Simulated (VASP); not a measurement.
Write the native input for VASP 6.6.1 that does the following.

| Property | Result |
| --- | --- |
| Task | relaxation of cell and atoms |
| Functional | PBE |
| Potentials or basis | VASP PAW PBE potentials, release 64 (Si, Sn_d) |
| Cutoff | 500 eV |
| k mesh | 3 × 3 × 3 |
| Occupations | gaussian, width 0.2 eV |
| Spin | no spin polarisation |
| Dipole correction | no |
| Further INCAR settings | ALGO = Normal; EDIFF = 1e-07; IBRION = 2; EDIFFG = -0.08; NSW = 36; ISIF = 3 |

The structure of SiSn5 lies in POSCAR:

```
SiSn5
1.0
    0.0000000000      4.2428354300      4.2428354300
    4.2428354300      0.0000000000      4.2428354300
    4.2428354300      4.2428354300      0.0000000000
Si Sn
1 5
Direct
    0.7500000000      0.7500000000      0.7500000000
    0.3951093700      0.3951093700      0.3951093700
    0.3951093700      0.3951093700      0.8146718900
    0.3951093700      0.8146718900      0.3951093700
    0.8146718900      0.3951093700      0.3951093700
    0.0000000000      0.0000000000      0.0000000000
```

The cell was generated, and may not be a known phase.

The input as run:

INCAR

```
SYSTEM = SiSn5
  PREC = Accurate
  ENCUT = 500
  EDIFF = 1E-7
  ISMEAR = 0
  SIGMA = 0.2
  LREAL = .FALSE.
  LASPH = .TRUE.
  NELM = 120
  ALGO = Normal
  ISIF = 3
  LWAVE = .FALSE.
  LCHARG = .FALSE.
  GGA = PE
  IBRION = 2
  NSW = 36
  EDIFFG = -0.08
  GGA_COMPAT = .FALSE.
  NELMIN = 4
```

KPOINTS

```
Automatic mesh
0
G
  3 3 3
  0 0 0
```

Potentials or basis: VASP PAW PBE potentials, release 64 (Si, Sn_d).

Run with:

```sh
$ cat potpaw_PBE.64/Si/POTCAR potpaw_PBE.64/Sn_d/POTCAR > POTCAR
$ mpirun -np 1 vasp_std > vasp.out
```

Results of the run:

```json
{"Relaxed volume": "27.89 Å³/atom", "Relaxed cell": "a = 6.185 Å, b = 6.185 Å, c = 6.185 Å, α = 60.00°, β = 60.00°, γ = 60.00°", "Space group after relaxing (to 0.1 Å)": "F-43m (No. 216)", "Energy gained by relaxing": "848.8 meV/atom", "Ionic steps": "8", "Pressure after relaxing": "0.1 GPa", "Largest force after relaxing": "0.007 eV/Å", "Band gap on the k mesh": "zero (bands 37 and 38 overlap by 0.89 eV)"}
```

Caveat: the k points lie up to 0.41 Å⁻¹ apart in the final cell, too coarse for converged energies and pressures of a metal; spin-orbit coupling is left out, which moves the levels of the heavy elements.

Run time: 3.8 min on 1 thread of Intel Xeon 8481C, on a shared host, peak memory 0.33 GiB.
